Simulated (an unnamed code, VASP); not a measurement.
## One calculation of ZnCu2SnS4, two programs

```
CELL_PARAMETERS angstrom
-2.71710 2.71710 5.42480
2.71710 -2.71710 5.42480
2.71710 2.71710 -5.42480
ATOMIC_POSITIONS crystal
Sn 0.50000 0.50000 0.00000
Zn 0.25000 0.75000 0.50000
Cu 0.75000 0.25000 0.50000
Cu 0.00000 0.00000 0.00000
S 0.62799 0.62839 0.51280
S 0.88481 0.37201 0.00040
S 0.11559 0.11519 0.48720
S 0.37161 0.88441 0.99960
```

Alike in both runs: functional PBE; k mesh 6 × 6 × 6; occupations fermi-dirac, width 0.02 eV; no spin polarisation.

|  | VASP | unnamed code |
| --- | --- | --- |
| version | VASP 6.6.1 | unnamed code |
| potentials or method | VASP PAW PBE potentials, release 64 (Sn_d, Zn, Cu, S) | unnamed-code PAW |
| plane-wave cutoff (eV) | 600 | 420 |
| valence electrons in the cell | 72 | 88 |
| task | single point | band structure |

The unnamed code gave:

| Property | Result |
| --- | --- |
| gap on the k mesh at the Fermi level (eV) | 0.29 |
| least direct gap on the mesh (eV) | 0.29 |
| pressure (GPa) | 2.1 |
| traceless stress, the component that is largest in VASP (GPa) | -0.07 |
| rms of the force components (eV/Å) | 0.251 |

Which values does VASP return?

gap on the k mesh at the Fermi level (eV): 0.32; least direct gap on the mesh (eV): 0.32; pressure (GPa): 2.1; traceless stress, the component that is largest in VASP (GPa): -0.07; rms of the force components (eV/Å): 0.236.

Atom by atom the forces differ by 0.017 eV/Å (rms over components). VASP's potentials hold 72 valence electrons a cell and the unnamed code's 88, so a difference there can come from the potentials and not from the codes.

How long it took:

- unnamed code: 26 s of wall time on 2 threads of an AMD EPYC 7R13 (Zen 3), started by `dft run input.yaml --threads 2 --pin off --max-ram 29491MiB --backend cpu --events-out ev --progress --plain --runs-dir out`.

Each run was timed once on a host shared with other jobs, which can slow it. A time includes anything else that the run computed. The unnamed code was a development build. These times show the scale of the cost.
